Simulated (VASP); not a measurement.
# Nb2MoN3 (P-62m) in VASP: further runs, part 2 of 2

VASP 6.6.1. The steps go on from the part before.

**3. Single point, PBE (10.36 Å³/atom)**

This run uses another cell than the first one, of 10.36 Å³/atom.

File INCAR:

```
SYSTEM = Nb2MoN3
  ALGO = Normal
  EDIFF = 1E-6
  ENCUT = 600
  GGA = PE
  GGA_COMPAT = .FALSE.
  ISIF = 2
  ISMEAR = 0
  LASPH = .TRUE.
  LCHARG = .TRUE.
  LELF = .TRUE.
  LREAL = .FALSE.
  LVHAR = .TRUE.
  LWAVE = .FALSE.
  NBANDS = 36
  NELM = 120
  PREC = Accurate
  SIGMA = 0.1
```

File KPOINTS:

```
k-points
0
G
  6 6 10
  0 0 0
```

File POSCAR:

```
Nb2MoN3
1.0
    5.0277508786      0.0000000000      0.0000000000
   -2.5138754393      4.3541599848      0.0000000000
    0.0000000000      0.0000000000      2.8382248243
Nb Mo N
2 1 3
Direct
    0.3333333333      0.6666666667      0.0000000000
    0.6666666667      0.3333333333      0.0000000000
    0.0000000000      0.0000000000      0.0000000000
    0.3319721299      0.0000000000      0.5000000000
    0.6680278701      0.6680278701      0.5000000000
    0.0000000000      0.3319721299      0.5000000000
```

Potentials or basis: VASP PAW PBE potentials, release 64 (Nb_sv, Mo_sv, N).

Command:

```
cat potpaw_PBE.64/Nb_sv/POTCAR potpaw_PBE.64/Mo_sv/POTCAR potpaw_PBE.64/N/POTCAR > POTCAR
mpirun -np 1 vasp_std > vasp.out
```

OUTCAR:

```text
SYSTEM = Nb2MoN3
   EDIFF = 1E-6
   ENCUT = 600
   GGA = PE
   ISIF = 2
   ISMEAR = 0
   LASPH = .TRUE.
   LREAL = .FALSE.
   NELM = 120
   PREC = Accurate

 ion  position               nearest neighbor table
   1  0.333  0.667  0.000-   4 2.20   4 2.20   6 2.20   6 2.20   5 2.20   5 2.20   3 2.90   2 2.90
                             2 2.90   3 2.90   3 2.90   2 2.90
   2  0.667  0.333  0.000-   6 2.20   6 2.20   4 2.20   4 2.20   5 2.20   5 2.20   1 2.90   3 2.90
                             1 2.90   3 2.90   3 2.90   1 2.90
   3  0.000  0.000  0.000-   4 2.19   4 2.19   6 2.19   5 2.19   5 2.19   6 2.19   1 2.90   2 2.90
                             2 2.90   1 2.90   2 2.90   1 2.90
   4  0.332  0.000  0.500-   3 2.19   3 2.19   1 2.20   1 2.20   2 2.20   2 2.20
   5  0.668  0.668  0.500-   3 2.19   3 2.19   1 2.20   1 2.20   2 2.20   2 2.20
   6  0.000  0.332  0.500-   3 2.19   3 2.19   2 2.20   2 2.20   1 2.20   1 2.20

  LATTYP: Found a hexagonal cell.
 ALAT       =     5.0277508786
 C/A-ratio  =     0.5645118250

  Lattice vectors:

 A1 = (   5.0277508786,   0.0000000000,   0.0000000000)
 A2 = (  -2.5138754393,   4.3541599848,   0.0000000000)
 A3 = (   0.0000000000,   0.0000000000,   2.8382248243)

Analysis of symmetry for initial positions (statically):
[... 191 lines left out ...]
      2     -42.3156      2.00000
      3     -42.1696      2.00000
      4     -22.7540      2.00000
      5     -22.7540      2.00000
      6     -22.5806      2.00000
[... 925 lines left out ...]
     35      17.0330      0.00000
     36      17.6133      0.00000

 [... further k-points ...]

------------------------ aborting loop because EDIFF is reached ----------------------------------------

  FORCE on cell =-STRESS in cart. coord.  units (eV):
  Direction    XX          YY          ZZ          XY          YZ          ZX
  --------------------------------------------------------------------------------------
  -------------------------------------------------------------------------------------
  Total        3.9179371      3.9179371      3.9213170      0.0000000      0.0000000      0.0000000
  in kB      101.0283174    101.0283174    101.1154701      0.0000000      0.0000000      0.0000000
  external PRESSURE =     101.0573683 kB  Pullay stress =       0.0000000 kB

 VOLUME and BASIS-vectors are now :
 -----------------------------------------------------------------------------
  energy-cutoff  :      600.00
  volume of cell :       62.13
      direct lattice vectors                 reciprocal lattice vectors
     5.027750879  0.000000000  0.000000000     0.198896092  0.114832712  0.000000000
    -2.513875439  4.354159985  0.000000000     0.000000000  0.229665424  0.000000000
     0.000000000  0.000000000  2.838224824     0.000000000  0.000000000  0.352332906

 POSITION                                       TOTAL-FORCE (eV/Angst)
 -----------------------------------------------------------------------------------
     -0.00000      2.90277      0.00000         0.000000      0.000000      0.000000
      2.51388      1.45139      0.00000         0.000000     -0.000000      0.000000
      0.00000      0.00000      0.00000         0.000000     -0.000000      0.000000
      1.66907      0.00000      1.41911         0.031714     -0.000000      0.000000
      1.67934      2.90870      1.41911        -0.015857     -0.027465      0.000000
     -0.83454      1.44546      1.41911        -0.015857      0.027465      0.000000
 -----------------------------------------------------------------------------------
    total drift:                                0.000000      0.000000     -0.000000

  FREE ENERGIE OF THE ION-ELECTRON SYSTEM (eV)
  ---------------------------------------------------
  free  energy   TOTEN  =       -61.7139532619 eV

  energy  without entropy=      -61.7069831386  energy(sigma->0) =      -61.71046820
```

stdout:

```text
POSCAR found type information on POSCAR NbMoN
 POSCAR found :  3 types and       6 ions
 scaLAPACK will be used
 LDA part: xc-table for (Slater+PW92), standard interpolation
 POSCAR, INCAR and KPOINTS ok, starting setup
 FFT: planning ... GRIDC
 FFT: planning ... GRID_SOFT
 FFT: planning ... GRID
 WAVECAR not read
 entering main loop
```

Run time: 2.5 min. Hardware: 1 thread of Intel Xeon 8259CL, shared host; peak memory 0.26 GiB.

Results:

```yaml
Free_energy: -61.7140 eV
Pressure: 10.1 GPa
Largest_force: 0.032 eV/Å
Band_gap_on_the_k_mesh: zero (an odd number of electrons rules out a gap without spin polarisation)
```

Forces in eV/Å, atoms in the order of the input:
```
Nb   0.000  0.000  0.000
Nb   0.000  0.000  0.000
Mo   0.000  0.000  0.000
N    0.032  0.000  0.000
N   -0.016 -0.027  0.000
N   -0.016  0.027  0.000
```

Caveat: the cell stands under pressure; an odd number of electrons without spin polarisation forces a metal; a magnetic or distorted state may lie lower.

**4. Single point, PBE (11.00 Å³/atom)**

This run uses another cell than the first one, of 11.00 Å³/atom.

File INCAR:

```
SYSTEM = Nb2MoN3
PREC     = Accurate       ! precision mode
ENCUT    = 600            ! plane-wave cutoff, eV
EDIFF    = 1E-6           ! SCF threshold, eV
ISMEAR   = 0              ! smearing method
SIGMA    = 0.1            ! smearing width, eV
LREAL    = .FALSE.        ! projectors in reciprocal space
LASPH    = .TRUE.         ! aspherical terms in the spheres
NELM     = 120            ! most SCF steps
ALGO     = Normal         ! electronic algorithm
ISIF     = 2              ! what is computed and relaxed
LWAVE    = .FALSE.        ! write WAVECAR
LCHARG   = .TRUE.         ! write CHGCAR
GGA      = PE             ! functional
LELF     = .TRUE.         ! ELF
LVHAR    = .TRUE.       
NBANDS   = 36             ! bands
GGA_COMPAT= .FALSE.
```

File KPOINTS:

```
Automatic mesh
0
G
  6 6 10
  0 0 0
```

File POSCAR:

```
Nb2MoN3
1.0
    5.1381901903      0.0000000000      0.0000000000
   -2.5690950951      4.4498032343      0.0000000000
    0.0000000000      0.0000000000      2.8856219610
Nb Mo N
2 1 3
Direct
    0.3333333333      0.6666666667      0.0000000000
    0.6666666667      0.3333333333      0.0000000000
    0.0000000000      0.0000000000      0.0000000000
    0.3329360621      0.0000000000      0.5000000000
    0.6670639379      0.6670639379      0.5000000000
    0.0000000000      0.3329360621      0.5000000000
```

Command:

```
cat potpaw_PBE.64/Nb_sv/POTCAR potpaw_PBE.64/Mo_sv/POTCAR potpaw_PBE.64/N/POTCAR > POTCAR
mpirun -np 1 vasp_std > vasp.out
```

It took 3.2 min on 1 thread of Intel Xeon 8259CL, shared host; peak memory 0.27 GiB.

The run converged. Its results:

```
Free energy            : -61.7198 eV
Pressure               : -9.3 GPa
Largest force          : 0.027 eV/Å
Band gap on the k mesh : zero (an odd number of electrons rules out a gap without spin polarisation)
```

Forces on the atoms (eV/Å):
```
Nb   0.000  0.000  0.000
Nb   0.000  0.000  0.000
Mo   0.000  0.000  0.000
N    0.027  0.000  0.000
N   -0.014 -0.023  0.000
N   -0.014  0.023  0.000
```

Levels at points of the mesh, in eV from the Fermi level:
```tsv
k point	band 23	band 24	band 25	band 26	band 27	band 28	band 29	band 30	band 31	band 32
(0.00, 0.00, 0.00)	-4.99	-4.67	-3.12	-0.95	-0.95	-0.37	-0.37	-0.07	0.60	1.09
(0.50, 0.00, 0.00)	-4.35	-4.03	-3.53	-3.51	-3.13	0.33	0.61	0.84	0.85	1.63
(0.00, 0.00, 0.50)	-4.24	-3.93	-1.57	-1.57	-0.91	-0.91	0.95	1.61	1.61	2.57
(0.50, 0.00, 0.50)	-4.66	-4.62	-2.47	-2.24	-0.88	0.79	1.52	1.63	1.72	2.10
```

Caveat: the cell stands under tension; an odd number of electrons without spin polarisation forces a metal; a magnetic or distorted state may lie lower.

**5. Single point, PBE**

File INCAR:

```
PREC     = Accurate       # precision mode
ENCUT    = 600            # plane-wave cutoff, eV
EDIFF    = 1E-6           # SCF threshold, eV
ISMEAR   = 0              # smearing method
SIGMA    = 0.2            # smearing width, eV
LREAL    = False          # projectors in reciprocal space
LASPH    = True           # aspherical terms in the spheres
NELM     = 120            # most SCF steps
ALGO     = Normal         # electronic algorithm
ISIF     = 2              # what is computed and relaxed
LWAVE    = False          # write WAVECAR
LCHARG   = False          # write CHGCAR
GGA      = PE             # functional
NBANDS   = 67             # bands
GGA_COMPAT= False
```

File KPOINTS:

```
Automatic mesh
0
Gamma
  6 6 4
```

File POSCAR:

```
Nb2MoN3
1.0
    5.0824353844      0.0000259723      0.0000924227
   -2.5411958702      4.4015065824     -0.0000024185
    0.0000284102      0.0000184114      5.7264716242
Nb Mo N
4 2 6
Direct
    0.3333342886      0.6666667326      0.4999982107
    0.3333322450      0.6666677240     -0.0000020675
    0.6666653298      0.3333299433      0.5000037983
    0.6666698670      0.3333346906     -0.0000003541
    0.9999954853     -0.0000073302      0.4999985139
    0.9999905330     -0.0000041398      1.0000005032
    0.3322985802      0.0000019972      0.2500033921
    0.3323021308      0.0000024407      0.7499980983
    0.6676997214      0.6677020970      0.2499956851
    0.6677064526      0.6677046871      0.7500008728
    1.0000023908      0.3323013231      0.2500004917
    1.0000029757      0.3322998343      0.7500028557
```

Potentials or basis: VASP PAW PBE potentials, release 64 (Nb_sv, Mo_sv, N).

Command:

```
cat potpaw_PBE.64/Nb_sv/POTCAR potpaw_PBE.64/Mo_sv/POTCAR potpaw_PBE.64/N/POTCAR > POTCAR
mpirun -np 1 vasp_std > vasp.out
```

OUTCAR:

```text
PREC = Accurate
   ENCUT = 600
   EDIFF = 1E-6
   ISMEAR = 0
   LREAL = False
   LASPH = True
   NELM = 120
   ISIF = 2
   GGA = PE

 ion  position               nearest neighbor table
   1  0.333  0.667  0.500-   9 2.22   7 2.22  12 2.22   8 2.22  11 2.22  10 2.22   2 2.86   2 2.86
                             5 2.93   3 2.93   5 2.93   3 2.93   3 2.93   5 2.93
   2  0.333  0.667  1.000-  11 2.22  10 2.22   8 2.22  12 2.22   9 2.22   7 2.22   1 2.86   1 2.86
                             6 2.93   4 2.93   6 2.93   4 2.93   4 2.93   6 2.93
   3  0.667  0.333  0.500-   8 2.22  11 2.22  10 2.22   7 2.22  12 2.22   9 2.22   4 2.86   4 2.86
                             5 2.93   1 2.93   5 2.93   1 2.93   1 2.93   5 2.93
   4  0.667  0.333  1.000-  12 2.22   9 2.22  10 2.22   7 2.22  11 2.22   8 2.22   3 2.86   3 2.86
                             6 2.93   6 2.93   2 2.93   2 2.93   2 2.93   6 2.93
   5  1.000  1.000  0.500-  10 2.21   7 2.21  11 2.21   9 2.21  12 2.21   8 2.21   6 2.86   6 2.86
                             1 2.93   3 2.93   1 2.93   3 2.93   3 2.93   1 2.93
   6  1.000  1.000  0.000-   9 2.21  12 2.21  10 2.21  11 2.21   8 2.21   7 2.21   5 2.86   5 2.86
[... 1905 lines left out ...]

  FORCE on cell =-STRESS in cart. coord.  units (eV):
  Direction    XX          YY          ZZ          XY          YZ          ZX
  --------------------------------------------------------------------------------------
  -------------------------------------------------------------------------------------
  Total       -0.2675106     -0.2674407     -0.2672525     -0.0015976     -0.0017303     -0.0032328
  in kB       -3.3457231     -3.3448484     -3.3424942     -0.0199806     -0.0216404     -0.0404323
  external PRESSURE =      -3.3443552 kB  Pullay stress =       0.0000000 kB

 VOLUME and BASIS-vectors are now :
 -----------------------------------------------------------------------------
  energy-cutoff  :      600.00
  volume of cell :      128.10
      direct lattice vectors                 reciprocal lattice vectors
     5.082435384  0.000025972  0.000092423     0.196755487  0.113596157 -0.000001341
    -2.541195870  4.401506582 -0.000002418    -0.000001161  0.227194264 -0.000000730
     0.000028410  0.000018411  5.726471624    -0.000003176 -0.000001737  0.174627601

 POSITION                                       TOTAL-FORCE (eV/Angst)
 -----------------------------------------------------------------------------------
      0.00003      2.93436      2.86325        -0.000091     -0.000114      0.000204
      0.00003      2.93437      5.72649         0.000102     -0.000146      0.000253
      2.54124      1.46718      2.86332        -0.000034      0.000229     -0.000678
      2.54127      1.46721      5.72653        -0.000409     -0.000094      0.000286
      2.54125      4.40151      2.86332         0.000311      0.000671      0.000179
      2.54120      4.40151      0.00009         0.000771      0.000558     -0.000067
      1.68889      0.00002      1.43167         0.029683     -0.000182     -0.000293
      1.68892      0.00003      4.29487         0.029496     -0.000234      0.000352
      1.69679      2.93892      1.43165        -0.014792     -0.025880      0.000061
      1.69683      2.93894      4.29492        -0.015119     -0.025916     -0.000059
     -0.84442      1.46263      1.43162        -0.014990      0.025525     -0.000204
     -0.84440      1.46263      4.29487        -0.014927      0.025582     -0.000036
 -----------------------------------------------------------------------------------
    total drift:                               -0.000004      0.000020     -0.000010

  FREE ENERGIE OF THE ION-ELECTRON SYSTEM (eV)
  ---------------------------------------------------
  free  energy   TOTEN  =      -123.5948818264 eV

  energy  without entropy=     -123.5141212114  energy(sigma->0) =     -123.55450152
```

OSZICAR:

```text
N       E                     dE             d eps       ncg     rms          rms(c)
DAV:   1     0.150844835074E+04    0.15084E+04   -0.66178E+04 10184   0.194E+03
DAV:   2    -0.993673689431E+00   -0.15094E+04   -0.14630E+04 11922   0.711E+02
DAV:   3    -0.132621567931E+03   -0.13163E+03   -0.12902E+03 16136   0.176E+02
DAV:   4    -0.140497701878E+03   -0.78761E+01   -0.77670E+01 17400   0.376E+01
DAV:   5    -0.140890859161E+03   -0.39316E+00   -0.38794E+00 15717   0.786E+00    0.447E+01
DAV:   6    -0.124580125407E+03    0.16311E+02   -0.12374E+02 13320   0.425E+01    0.154E+01
DAV:   7    -0.124227687446E+03    0.35244E+00   -0.24190E+01 15111   0.221E+01    0.120E+01
DAV:   8    -0.123581056519E+03    0.64663E+00   -0.44505E+00 14304   0.946E+00    0.590E+00
DAV:   9    -0.123593215290E+03   -0.12159E-01   -0.44909E-01 15313   0.319E+00    0.168E+00
DAV:  10    -0.123596829812E+03   -0.36145E-02   -0.13888E-01 16456   0.147E+00    0.752E-01
DAV:  11    -0.123595053365E+03    0.17764E-02   -0.32916E-02 15321   0.883E-01    0.208E-01
DAV:  12    -0.123594962539E+03    0.90826E-04   -0.33113E-03 14096   0.329E-01    0.821E-02
DAV:  13    -0.123594893127E+03    0.69412E-04   -0.41416E-04 15451   0.135E-01    0.280E-02
DAV:  14    -0.123594884591E+03    0.85364E-05   -0.93770E-05 17864   0.514E-02    0.224E-02
DAV:  15    -0.123594881813E+03    0.27778E-05   -0.13896E-05 14512   0.184E-02    0.799E-03
DAV:  16    -0.123594881826E+03   -0.13648E-07   -0.25141E-06  9200   0.930E-03
   1 F= -.12359488E+03 E0= -.12355450E+03  d E =-.807606E-01
```

stdout:

```text
POSCAR found type information on POSCAR NbMoN
 POSCAR found :  3 types and      12 ions
 scaLAPACK will be used
 LDA part: xc-table for (Slater+PW92), standard interpolation
 POSCAR, INCAR and KPOINTS ok, starting setup
 FFT: planning ... GRIDC
 FFT: planning ... GRID_SOFT
 FFT: planning ... GRID
 WAVECAR not read
 entering main loop
```

It took 29 min on 1 thread of Oxide Virtual Turin-like, shared host; peak memory 0.67 GiB.

What came out:

```yaml
Free_energy: -123.5949 eV
Pressure: -0.3 GPa
Largest_force: 0.030 eV/Å
Band_gap_on_the_k_mesh: zero (bands 55 and 56 overlap by 1.49 eV)
```

Forces in eV/Å, atoms in the order of the input:
```
Nb   0.000  0.000  0.000
Nb   0.000  0.000  0.000
Nb   0.000  0.000 -0.001
Nb   0.000  0.000  0.000
Mo   0.000  0.001  0.000
Mo   0.001  0.001  0.000
N    0.030  0.000  0.000
N    0.029  0.000  0.000
N   -0.015 -0.026  0.000
N   -0.015 -0.026  0.000
N   -0.015  0.026  0.000
N   -0.015  0.026  0.000
```

Levels at points of the mesh, in eV from the Fermi level:
| k point | band 52 | band 53 | band 54 | band 55 | band 56 | band 57 | band 58 | band 59 |
| --- | --- | --- | --- | --- | --- | --- | --- | --- |
| (0.00, 0.00, 0.00) | -0.97 | -0.97 | -0.94 | -0.94 | -0.41 | -0.41 | -0.01 | 0.65 |
| (0.50, 0.00, 0.00) | -2.55 | -2.32 | -0.87 | 0.34 | 0.63 | 0.85 | 0.86 | 0.89 |
| (0.00, 0.50, 0.00) | -2.55 | -2.32 | -0.87 | 0.34 | 0.63 | 0.85 | 0.86 | 0.89 |
| (0.50, 0.50, 0.00) | -2.55 | -2.32 | -0.87 | 0.34 | 0.63 | 0.85 | 0.86 | 0.89 |
| (0.00, 0.00, 0.50) | -1.54 | -1.34 | -1.34 | -0.53 | -0.53 | -0.53 | -0.53 | 0.98 |
| (0.50, 0.00, 0.50) | -2.37 | -2.17 | -2.17 | 0.06 | 0.06 | 0.30 | 0.30 | 1.31 |
| (0.00, 0.50, 0.50) | -2.37 | -2.17 | -2.17 | 0.06 | 0.06 | 0.30 | 0.30 | 1.31 |
| (0.50, 0.50, 0.50) | -2.37 | -2.17 | -2.17 | 0.06 | 0.06 | 0.30 | 0.30 | 1.31 |

**6. The runs side by side**

```tsv
cell	k mesh	smearing	gap on the mesh (eV)	pressure (GPa)	largest force (eV/Å)
a = 4.971, b = 4.971, c = 2.814 Å, angles 90.0, 90.0, 120.0°, 6 atoms, atomic positions A	6 × 6 × 10	gaussian 0.1 eV	none	22.4	0.03
a = 5.028, b = 5.028, c = 2.838 Å, angles 90.0, 90.0, 120.0°, 6 atoms, atomic positions B	6 × 6 × 10	gaussian 0.1 eV	none	10.1	0.03
a = 5.138, b = 5.138, c = 2.886 Å, angles 90.0, 90.0, 120.0°, 6 atoms, atomic positions C	6 × 6 × 10	gaussian 0.1 eV	none	-9.3	0.03
a = 5.082, b = 5.082, c = 5.726 Å, angles 90.0, 90.0, 120.0°, 12 atoms, atomic positions D	6 × 6 × 4	gaussian 0.2 eV	none	-0.3	0.03
```

Alike in all rows: task single point; level PBE; potentials or basis VASP PAW PBE potentials, release 64 (Nb_sv, Mo_sv, N); no spin polarisation; cutoff (eV) 600.

Caveats: an odd number of electrons without spin polarisation forces a metal (at least some runs); a magnetic or distorted state may lie lower (at least some runs); the cell stands under pressure (at least some runs); the cell stands under tension (at least some runs).

Absolute energies hang on the potentials; compare differences alone.
